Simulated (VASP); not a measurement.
Wanted: the native input for a VASP 6.6.1 run.

```
Task                   : electric field gradients
Functional             : PBE
Potentials or basis    : VASP PAW PBE potentials, release 64 (Pt)
Cutoff                 : 400 eV
k mesh                 : 15 × 15 × 15
Occupations            : fermi-dirac, width 0.05 eV
Spin                   : no spin polarisation
Dipole correction      : no
Further INCAR settings : ALGO = Normal; EDIFF = 1e-08; NBANDS = 11
```

The structure of Pt lies in POSCAR:

```
Pt
1.0
   -1.5813260703      1.5813260703      1.5813260703
    1.5813260703     -1.5813260703      1.5813260703
    1.5813260703      1.5813260703     -1.5813260703
Pt
1
Direct
    0.0000000000      0.0000000000      0.0000000000
```

This isn't the form of Pt at room conditions, which is fcc.

One way to write it, as run:

INCAR

```
ALGO     = Normal         # electronic algorithm
EDIFF    = 1E-8           # SCF threshold, eV
ENCUT    = 400            # plane-wave cutoff, eV
GGA      = PE             # functional
GGA_COMPAT= F            
ISIF     = 2              # what is computed and relaxed
ISMEAR   = -1             # smearing method
LASPH    = T              # aspherical terms in the spheres
LCHARG   = F              # write CHGCAR
LEFG     = T            
LREAL    = F              # projectors in reciprocal space
LWAVE    = F              # write WAVECAR
NBANDS   = 11             # bands
NELM     = 120            # most SCF steps
PREC     = Accurate       # precision mode
SIGMA    = 0.05           # smearing width, eV
```

KPOINTS

```
k-points
0
Gamma
  15 15 15
```

Potentials or basis: VASP PAW PBE potentials, release 64 (Pt).

Command:

```sh
$ cat potpaw_PBE.64/Pt/POTCAR > POTCAR
$ mpirun -np 1 vasp_std > vasp.out
```

It gave:

```json
{
  "Pressure": "-0.4 GPa",
  "Band gap on the k mesh": "zero (bands 5 and 6 overlap by 2.09 eV)",
  "Largest electric field gradient by atom": "under 0.05 V/Å² on every atom"
}
```

Caveat: spin-orbit coupling is left out, which moves the levels of the heavy elements.

It used 16 s of CPU time on 1 thread of Intel(R) Xeon(R) Processor (Emerald Rapids), on a shared host.
